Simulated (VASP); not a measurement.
W7S13 (a cell with a defect): single point with PBEsol

W7S13 (a cell with a defect):

```xyz
20
Lattice="4.7214 0.9086 6.3705 -3.1476 3.6345 6.3705 -1.5738 -4.5432 6.3705" Properties=species:S:1:pos:R:3 pbc="T T T"
W     0.0000    0.0000   19.0514
W     0.0226   -1.8264    6.3440
W    -1.5930    0.8936    6.3440
W    -1.5261   -0.8873   12.7558
W     1.5704    0.9328    6.3440
W     1.5314   -0.8780   12.7558
W    -0.0054    1.7653   12.7558
S     0.0000    0.0000   14.3409
S    -3.1700    1.8264    7.9035
S     3.1667    1.8321    7.9035
S    -1.5805   -0.9270    7.9134
S     0.0033   -3.6585    7.9035
S     1.5931   -0.9053    7.9134
S    -0.0126    1.8323    7.9134
S     1.5323    2.6702   11.1658
S     1.5463   -2.6621   11.1658
S    -1.6222   -0.9178    4.8038
S    -3.0786   -0.0081   11.1658
S     1.6059   -0.9460    4.8038
S     0.0163    1.8638    4.8038
```

* Program: VASP 6.6.1
* Task: single point
* Functional: PBEsol
* Potentials or basis: VASP PAW PBE potentials, release 64 (W_sv, S)
* Cutoff: 520 eV
* k mesh: 3 × 3 × 3
* Occupations: gaussian, width 0.05 eV
* Spin: no spin polarisation

```
Largest force : 0.024 eV/Å
```

Forces on the atoms (eV/Å):
```
W    0.000  0.000  0.003
W    0.001  0.001  0.003
W    0.001 -0.002  0.003
W    0.006  0.003 -0.001
W   -0.002  0.000  0.003
W   -0.005  0.004 -0.001
W   -0.001 -0.006 -0.001
S    0.000  0.000  0.024
S    0.000 -0.001  0.015
S   -0.001  0.000  0.015
S   -0.001  0.002  0.013
S    0.001  0.001  0.015
S   -0.001 -0.002  0.013
S    0.002  0.000  0.013
S    0.001  0.001 -0.019
S    0.001 -0.001 -0.019
S    0.001  0.000 -0.020
S   -0.002  0.000 -0.019
S    0.000  0.001 -0.020
S    0.000 -0.001 -0.020
```

Levels at points of the mesh, in eV from the Fermi level:
```tsv
k point	band 83	band 84	band 85	band 86	band 87	band 88	band 89	band 90	band 91	band 92
(0.00, 0.00, 0.00)	-0.68	-0.63	-0.59	-0.59	-0.31	0.17	1.73	1.73	2.61	2.80
```

It took 3.9 min on 1 thread of Intel(R) Xeon(R) Platinum 8559C (Emerald Rapids), on a shared host, peak memory 0.54 GiB.

Caveat: the cell carries a net charge on a neutralising background, which shifts energy and pressure; the cell is charged against a uniform background, so pressure and absolute levels hang on convention; the PAW data sets were made with another functional, which shifts forces and pressure a little; spin-orbit coupling is left out, which moves the levels of the heavy elements.
